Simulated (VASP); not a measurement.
# Li3H8: single point with PBE

Li3H8:

```
Li H
1.0
     3.02593    1.74702    5.36944
    -3.02593    1.74702    5.36944
     0.00000   -3.49405    5.36944
Li H
3 8
Direct
  0.54326 0.54326 0.54326
  0.45674 0.45674 0.45674
  0.00000 0.00000 0.00000
  0.00000 0.00000 0.50000
  0.50000 0.00000 0.00000
  0.00000 0.50000 0.00000
  0.78323 0.78323 0.78323
  0.21677 0.21677 0.21677
  0.50000 0.50000 0.00000
  0.00000 0.50000 0.50000
  0.50000 0.00000 0.50000
```

The cell was generated, and may not be a known phase.

- Program: VASP 6.6.1
- Task: single point
- Functional: PBE
- Potentials or basis: VASP PAW PBE potentials, release 64 (Li_sv, H)
- Cutoff: 750 eV
- k mesh: 6 × 6 × 6
- Occupations: gaussian, width 0.1 eV
- Spin: no spin polarisation

```yaml
Pressure: -7.6 GPa
Largest_force: 6.724 eV/Å
Band_gap_on_the_k_mesh: zero (an odd number of electrons rules out a gap without spin polarisation)
```

Forces in eV/Å, atoms in the order of the input:
```
Li   0.000  0.000  6.724
Li   0.000  0.000 -6.724
Li   0.000  0.000  0.000
H    0.000  0.000  0.000
H    0.000  0.000  0.000
H    0.000  0.000  0.000
H    0.000  0.000  1.193
H    0.000  0.000 -1.193
H    0.000  0.000  0.000
H    0.000  0.000  0.000
H    0.000  0.000  0.000
```

Stress tensor (GPa, compression positive):
```
-10.88   0.00   0.00
  0.00 -10.88   0.00
  0.00   0.00  -1.16
```

Levels at points of the mesh, in eV from the Fermi level:
```csv
k point,band 4,band 5,band 6,band 7,band 8,band 9,band 10,band 11,band 12,band 13
"(0.00, 0.00, 0.00)",-4.86,-1.50,-1.30,-0.82,-0.82,0.28,0.28,2.00,2.00,2.13
"(0.50, 0.00, 0.00)",-4.02,-3.53,-1.05,-0.92,-0.71,-0.18,0.58,1.54,3.11,3.12
"(0.50, 0.50, 0.00)",-4.02,-3.06,-1.60,-1.52,-1.42,0.46,1.49,1.97,2.28,3.78
"(0.50, 0.50, 0.50)",-4.44,-2.99,-0.69,-0.69,-0.43,-0.31,-0.31,1.74,3.08,3.08
```

It took 3.3 min on 1 thread of Intel Xeon 8481C (shared host), peak memory 0.52 GiB.

Caveat: atoms lie so close that the PAW spheres overlap strongly, which falsifies energies and pressures; the stress differs along the axes, from -11 to -1 GPa; an odd number of electrons without spin polarisation forces a metal; a magnetic or distorted state may lie lower.
